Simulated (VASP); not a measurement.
Set up this calculation in VASP 6.6.1, as the native input.

```yaml
Task: single point
Functional: PBE
Potentials_or_basis: VASP PAW PBE potentials, release 64 (Li_sv, Cs_sv, Os, B)
Cutoff: 750 eV
k_mesh: 7 × 7 × 7
Occupations: fermi-dirac, width 0.1 eV
Spin: no spin polarisation
Dipole_correction: no
Further_INCAR_settings: ALGO = Normal; EDIFF = 1e-06; NBANDS = 34
```

The structure of Cs2LiB6Os lies in POSCAR:

```
Cs2LiB6Os
1.0
    0.0000000000      4.0781040000      4.0781040000
    4.0781040000      0.0000000000      4.0781040000
    4.0781040000      4.0781040000      0.0000000000
Li Cs Os B
1 2 1 6
Direct
    0.5000000000      0.5000000000      0.5000000000
    0.2500000000      0.2500000000      0.2500000000
    0.7500000000      0.7500000000      0.7500000000
    0.0000000000      0.0000000000      0.0000000000
    0.7670000000      0.2330000000      0.2330000000
    0.2330000000      0.7670000000      0.2330000000
    0.2330000000      0.7670000000      0.7670000000
    0.7670000000      0.2330000000      0.7670000000
    0.2330000000      0.2330000000      0.7670000000
    0.7670000000      0.7670000000      0.2330000000
```

One way to write it, as run:

INCAR

```
SYSTEM = Cs2LiB6Os
PREC = Accurate
ENCUT = 750
EDIFF = 1E-6
ISMEAR = -1
SIGMA = 0.1
LREAL = .FALSE.
LASPH = .TRUE.
NELM = 120
ALGO = Normal
ISIF = 2
LWAVE = .FALSE.
LCHARG = .TRUE.
GGA = PE
LELF = .TRUE.
LVHAR = .TRUE.
NBANDS = 34
GGA_COMPAT = .FALSE.
```

KPOINTS

```
Automatic mesh
0
G
  7 7 7
  0 0 0
```

Potentials or basis: VASP PAW PBE potentials, release 64 (Li_sv, Cs_sv, Os, B).

Launch:

```console
$ cat potpaw_PBE.64/Li_sv/POTCAR potpaw_PBE.64/Cs_sv/POTCAR potpaw_PBE.64/Os/POTCAR potpaw_PBE.64/B/POTCAR > POTCAR
$ mpirun -np 1 vasp_std > vasp.out
```

Results of the run:

```json
{
  "Pressure": "36.2 GPa",
  "Largest force": "3.920 eV/Å",
  "Band gap on the k mesh": "zero (an odd number of electrons rules out a gap without spin polarisation)"
}
```

Caveat: the cell stands under pressure; spin-orbit coupling is left out, which moves the levels of the heavy elements; an odd number of electrons without spin polarisation forces a metal; a magnetic or distorted state may lie lower.

Run time: 5.1 min on 1 thread of Intel Xeon 8481C, with other jobs on the host, peak memory 0.5 GiB.
